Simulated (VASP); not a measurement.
## Al2Ag3: relaxation of the atoms with r2SCAN

Al2Ag3, a slab with vacuum:

```
CELL_PARAMETERS angstrom
2.92639 0.00000 0.00000
-1.46319 2.53433 0.00000
0.00000 0.00000 23.85521
ATOMIC_POSITIONS crystal
Ag 0.66667 0.33333 0.31440
Ag 0.66667 0.33333 0.50000
Ag 0.66667 0.33333 0.68560
Al 0.00000 0.00000 0.40720
Al 0.00000 0.00000 0.59280
```

| Property | Result |
| --- | --- |
| Program | VASP 6.6.1 |
| Task | relaxation of the atoms |
| Functional | r2SCAN |
| Potentials or basis | VASP PAW PBE potentials, release 64 (Ag, Al) |
| Cutoff | 520 eV |
| k mesh | 10 × 10 × 1 |
| Occupations | fermi-dirac, width 0.05 eV |
| Spin | no spin polarisation |
| Dipole correction | yes |
| Atoms held fixed (from 0) | [0, 3] |
| Further INCAR settings | ALGO = Normal; EDIFF = 1e-06; IBRION = 2; EDIFFG = -0.02; NSW = 60 |

```
Energy gained by relaxing : 1.5 meV/atom
Ionic steps               : 6
Band gap on the k mesh    : zero (an odd number of electrons rules out a gap without spin polarisation)
```

The path:
| step | energy change (eV) | largest force on free atoms (eV/Å) | pressure (GPa) |
| --- | --- | --- | --- |
| 1 | 0.0000 | 0.2512 | -1.30 |
| 2 | -0.0038 | 0.1552 | -1.28 |
| 3 | -0.0064 | 0.0869 | -1.24 |
| 4 | -0.0064 | 0.0894 | -1.24 |
| 5 | -0.0068 | 0.0641 | -1.23 |
| 6 | -0.0073 | 0.0076 | -1.21 |

Final structure:
```
Ag Al
1.0
     2.92639    0.00000    0.00000
    -1.46319    2.53433    0.00000
     0.00000    0.00000   23.85521
Ag Al
3 2
Direct
  0.66667 0.33333 0.31440
  0.66667 0.33333 0.50083
  0.66667 0.33333 0.68428
  0.00000 0.00000 0.40720
  0.00000 0.00000 0.59426
```

Levels at points of the mesh, in eV from the Fermi level:
```
           k point  band 17  band 18  band 19  band 20  band 21  band 22  band 23
(0.00, 0.00, 0.00)    -4.27    -4.14    -4.14    -1.78    -0.88     2.67     4.35
(0.50, 0.00, 0.00)    -2.75    -2.00    -1.84    -0.50     1.74     1.85     2.61
```

Run time: 22 min on 1 thread of AMD EPYC 9R45 96-Core Processor (Zen 5), on a shared host, peak memory 0.34 GiB.

Caveat: the PAW data sets were made with another functional, which shifts forces and pressure a little.
